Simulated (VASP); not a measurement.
# ZrS2 in VASP: a series of runs, part 2 of 2

VASP 6.6.1. Earlier steps stand in the parts before.

**3. Single point, PBE+D3(BJ)**

Input file INCAR:

```
ALGO     = Normal         # electronic algorithm
DIPOL    = 0.5 0.5 0.407
EDIFF    = 1E-6           # SCF threshold, eV
ENCUT    = 400            # plane-wave cutoff, eV
GGA      = PE             # functional
GGA_COMPAT= False        
IDIPOL   = 3            
ISIF     = 2              # what is computed and relaxed
ISMEAR   = 0              # smearing method
IVDW     = 12             # dispersion correction
LASPH    = True           # aspherical terms in the spheres
LCHARG   = True           # write CHGCAR
LDIPOL   = True         
LELF     = True           # ELF
LREAL    = False          # projectors in reciprocal space
LVACPOTAV= True         
LVHAR    = True         
LWAVE    = False          # write WAVECAR
NBANDS   = 33             # bands
NELM     = 120            # most SCF steps
NELMDL   = -8           
PREC     = Accurate       # precision mode
SIGMA    = 0.05           # smearing width, eV
```

Input file KPOINTS:

```
k-points
0
Gamma
  9 9 1
```

Input file POSCAR:

```
ZrS2
1.0
    3.6488395577      0.0000000000      0.0000000000
   -1.8244197788      3.1599877513      0.0000000000
    0.0000000000      0.0000000000     23.3343036499
S Zr
4 2
Direct
    0.6666666667      0.3333333333      0.1928491232
    0.3333333333      0.6666666667      0.3178647170
    0.3333333333      0.6666666667      0.4952859103
    0.6666666667      0.3333333333      0.6203015040
    0.0000000000      0.0000000000      0.2553569201
    1.0000000000      1.0000000000      0.5577937072
```

Potentials or basis: VASP PAW PBE potentials, release 64 (S, Zr_sv).

Started as:

```sh
cat potpaw_PBE.64/S/POTCAR potpaw_PBE.64/Zr_sv/POTCAR > POTCAR
mpirun -np 1 vasp_std > vasp.out
```

OUTCAR:

```text
EDIFF = 1E-6
   ENCUT = 400
   GGA = PE
   ISIF = 2
   ISMEAR = 0
   IVDW = 12
   LASPH = True
   LREAL = False
   NELM = 120
   NELMDL = -8
   PREC = Accurate
 IVDW          = 12

 ion  position               nearest neighbor table
   1  0.667  0.333  0.193-   5 2.56   5 2.56   5 2.56
   2  0.333  0.667  0.318-   5 2.56   5 2.56   5 2.56
   3  0.333  0.667  0.495-   6 2.56   6 2.56   6 2.56
   4  0.667  0.333  0.620-   6 2.56   6 2.56   6 2.56
   5  0.000  0.000  0.255-   1 2.56   2 2.56   2 2.56   1 2.56   1 2.56   2 2.56
   6  0.000  0.000  0.558-   4 2.56   4 2.56   4 2.56   3 2.56   3 2.56   3 2.56

  LATTYP: Found a hexagonal cell.
 ALAT       =     3.6488395577
 C/A-ratio  =     6.3949930604

  Lattice vectors:

 A1 = (   3.6488395577,   0.0000000000,   0.0000000000)
 A2 = (  -1.8244197788,   3.1599877513,   0.0000000000)
 A3 = (   0.0000000000,   0.0000000000,  23.3343036499)

Analysis of symmetry for initial positions (statically):
=====================================================================
 Subroutine PRICEL returns:
 Original cell was already a primitive cell.

 Routine SETGRP: Setting up the symmetry group for a
 hexagonal supercell.

 Subroutine GETGRP returns: Found 12 space group operations
 (whereof  6 operations were pure point group operations)
 out of a pool of 24 trial point group operations.

The static configuration has the point symmetry C_3v.
 The point group associated with its full space group is D_3h.

Analysis of symmetry for dynamics (positions and initial velocities):
=====================================================================
 Subroutine PRICEL returns:
 Original cell was already a primitive cell.

 Routine SETGRP: Setting up the symmetry group for a
 hexagonal supercell.

 Subroutine GETGRP returns: Found 12 space group operations
 (whereof  6 operations were pure point group operations)
 out of a pool of 24 trial point group operations.

The dynamic configuration has the point symmetry C_3v.
 The point group associated with its full space group is D_3h.

 Subroutine INISYM returns: Found 12 space group operations
 (whereof  6 operations are pure point group operations),
 and found     1 'primitive' translations

----------------------------------------------------------------------------------------

                                     Primitive cell

  volume of cell :     269.0512

  direct lattice vectors                    reciprocal lattice vectors
     3.648839558  0.000000000  0.000000000     0.274059734  0.158228461  0.000000000
    -1.824419779  3.159987751  0.000000000     0.000000000  0.316456923  0.000000000
     0.000000000  0.000000000 23.334303650     0.000000000  0.000000000  0.042855361

  length of vectors
     3.648839558  3.648839558 23.334303650     0.316456923  0.316456923  0.042855361

  position of ions in fractional coordinates (direct lattice)
     0.666666667  0.333333333  0.192849123
     0.333333333  0.666666667  0.317864717
     0.333333333  0.666666667  0.495285910
     0.666666667  0.333333333  0.620301504
     0.000000000  0.000000000  0.255356920
     0.000000000  0.000000000  0.557793707

  ion indices of the primitive-cell ions
   primitive index   ion index
[... 44 lines left out ...]
  0.222222  0.222222  0.000000      6.000000
  0.333333  0.222222  0.000000     12.000000
  0.333333  0.333333  0.000000      2.000000
   k-points           NKPTS =     12   k-points in BZ     NKDIM =     12   number of bands    NBANDS=     33
   number of dos      NEDOS =    301   number of ions     NIONS =      6
   total plane-waves  NPLWV =  92160
   dimension x,y,z NGX =    24 NGY =   24 NGZ =  160
   dimension x,y,z NGXF=    48 NGYF=   48 NGZF=  320
   ions per type =               4   2
   NGX,Y,Z   is equivalent  to a cutoff of  10.93, 10.93, 11.40 a.u.
   NGXF,Y,Z  is equivalent  to a cutoff of  21.87, 21.87, 22.80 a.u.
 SYSTEM =  unknown system
   PREC   = accura    normal or accurate (medium, high low for compatibility)
   ISTART =      0    job   : 0-new  1-cont  2-samecut
   ICHARG =      2    charge: 1-file 2-atom 10-const
   ISPIN  =      1    spin polarized calculation?
   LNONCOLLINEAR =      F non collinear calculations
   LSORBIT =      F    spin-orbit coupling
   LASPH  =      T    aspherical Exc in radial PAW
   ENCUT  =  400.0 eV  29.40 Ry    5.42 a.u.   5.95  5.95 38.05*2*pi/ulx,y,z
   NELM   =    120;   NELMIN=  2; NELMDL= -8     # of ELM steps
   EDIFF  = 0.1E-05   stopping-criterion for ELM
   LREAL  =      F    real-space projection
   EDIFFG = 0.1E-04   stopping-criterion for IOM
   NSW    =      0    number of steps for IOM
   IBRION =     -1    ionic relax: 0-MD 1-quasi-New 2-CG
   NFREE  =      0    steps in history (QN), initial steepest desc. (CG)
   ISIF   =      2    stress and relaxation
   ISYM   =      2    0-nonsym 1-usesym 2-fastsym
   POTIM  = 0.5000    time-step for ionic-motion
   TEBEG  =    0.0;   TEEND  =   0.0 temperature during run
   PSTRESS=    0.0 pullay stress
   NELECT =      48.0000    total number of electrons
   NUPDOWN=      -1.0000    fix difference up-down
   EMIN   =  10.00;   EMAX   =-10.00  energy-range for DOS
   EFERMI =   0.00;   METHOD = LEGACY
   ISMEAR =     0;   SIGMA  =   0.05  broadening in eV -4-tet -1-fermi 0-gaus
   EFERMI_NEDOS =   21; number of points for ismear=-14 and -15
   IALGO  =     38    algorithm
   IMIX   =      4    mixing-type and parameters
     AMIX     =   0.40;   BMIX     =  1.00
     AMIX_MAG =   1.60;   BMIX_MAG =  1.00
  volume/ion in A,a.u.               =      44.84       302.61
  Fermi-wavevector in a.u.,A,eV,Ry     =   0.921602  1.741576 11.556120  0.849351
  Thomas-Fermi vector in A             =   2.047037
   LORBIT       =      0    0 simple, 1 ext, 2 COOP (PROOUT), +10 PAW based schemes
   GGA     = PE    functional components
   LHFCALC =     F    Hartree Fock is set to
   AEXX    =    0.0000 exact exchange contribution
   IVDW    =    12    specifies the selected vdW correction
   LEPSILON=     F    determine dielectric tensor
   LRPA    =     F    only Hartree local field effects (RPA)
 non-spin polarized calculation
 Gauss-broadening in eV      SIGMA  =   0.05
  energy-cutoff  :      400.00
  volume of cell :      269.05
 maximum number of plane-waves:      4938
 NGX is ok and might be reduce to    24
   NGX = 11   NGY = 11   NGZ = 77

 dipolmoment           0.000000      0.000000      0.000007 electrons x Angstroem

 number of electron      48.0000013 magnetization

 dipolmoment           0.000000      0.000000     -0.000000 electrons x Angstroem

 Free energy of the ion-electron system (eV)
  ---------------------------------------------------
  ext. energy  EPLUGINS =         0.00000000
  ---------------------------------------------------
  free energy    TOTEN  =       -42.85832170 eV

  energy without entropy =      -42.85832170  energy(sigma->0) =      -42.85832170

 E-fermi :  -0.5616     XC(G=0):  -5.3800

 val. band max:       -0.8635756893   @ k =   0.0000   0.0000   0.0000
 cond. band min:       0.2165911723   @ k =   0.4444   0.0000   0.0000
 fundamental gap:      1.0801668616
 Fermi energy:        -0.5615506097

 k-point     1 :       0.0000    0.0000    0.0000
  band No.  band energies     occupation
      1     -49.7259      2.00000
      2     -49.7259      2.00000
      3     -27.7936      2.00000
      4     -27.7935      2.00000
      5     -27.6338      2.00000
      6     -27.6338      2.00000
[... 421 lines left out ...]
     32       4.4671      0.00000
     33       4.5221      0.00000

------------------------ aborting loop because EDIFF is reached ----------------------------------------

 Edisp (eV)   -1.60762

 E8    (eV) :    -0.7057

  FORCE on cell =-STRESS in cart. coord.  units (eV):
  Direction    XX          YY          ZZ          XY          YZ          ZX
  --------------------------------------------------------------------------------------
  -------------------------------------------------------------------------------------
  Total      -0.21280    -0.21280    -0.54093    -0.00000     0.00000     0.00000
  in kB      -1.26720    -1.26720    -3.22121    -0.00000     0.00000     0.00000
  external pressure =       -1.92 kB  Pullay stress =        0.00 kB

 VOLUME and BASIS-vectors are now :
 -----------------------------------------------------------------------------
  energy-cutoff  :      400.00
  volume of cell :      269.05
      direct lattice vectors                 reciprocal lattice vectors
     3.648839558  0.000000000  0.000000000     0.274059734  0.158228461  0.000000000
    -1.824419779  3.159987751  0.000000000     0.000000000  0.316456923  0.000000000
     0.000000000  0.000000000 23.334303650     0.000000000  0.000000000  0.042855361

 POSITION                                       TOTAL-FORCE (eV/Angst)
 -----------------------------------------------------------------------------------
      1.82442      1.05333      4.50000        -0.000000      0.000000     -0.004053
     -0.00000      2.10666      7.41715        -0.000000     -0.000000      0.058718
     -0.00000      2.10666     11.55715         0.000000     -0.000000     -0.058718
      1.82442      1.05333     14.47430         0.000000      0.000000      0.004053
      0.00000      0.00000      5.95858        -0.000000      0.000000      0.032318
      0.00000      0.00000     13.01573        -0.000000      0.000000     -0.032318
 -----------------------------------------------------------------------------------
    total drift:                               -0.000000     -0.000000     -0.000004

  FREE ENERGIE OF THE ION-ELECTRON SYSTEM (eV)
  ---------------------------------------------------
  free  energy   TOTEN  =       -44.4659439412 eV

  energy  without entropy=      -44.4659439412  energy(sigma->0) =      -44.46594394

 vacuum level on the upper side and lower side of the slab         5.524         5.524
```

Run time: 1.7 min. Hardware: 1 thread of Intel Xeon (Emerald Rapids), shared host; peak memory 0.32 GiB.

Results:

```
Free energy                : -44.4659 eV
Largest force              : 0.059 eV/Å
Band gap on the k mesh     : 1.08 eV (least direct gap 1.68 eV)
Dispersion energy per atom : -0.268 eV
```

Forces in eV/Å, atoms in the order of the input:
```
S    0.000  0.000 -0.004
S    0.000  0.000  0.059
S    0.000  0.000 -0.059
S    0.000  0.000  0.004
Zr   0.000  0.000  0.032
Zr   0.000  0.000 -0.032
```

Levels at points of the mesh, in eV from the valence-band top:
```tsv
k point	band 22	band 23	band 24	band 25	band 26	band 27
(0.00, 0.00, 0.00)	-0.01	0.00	0.00	1.68	1.68	1.68
```
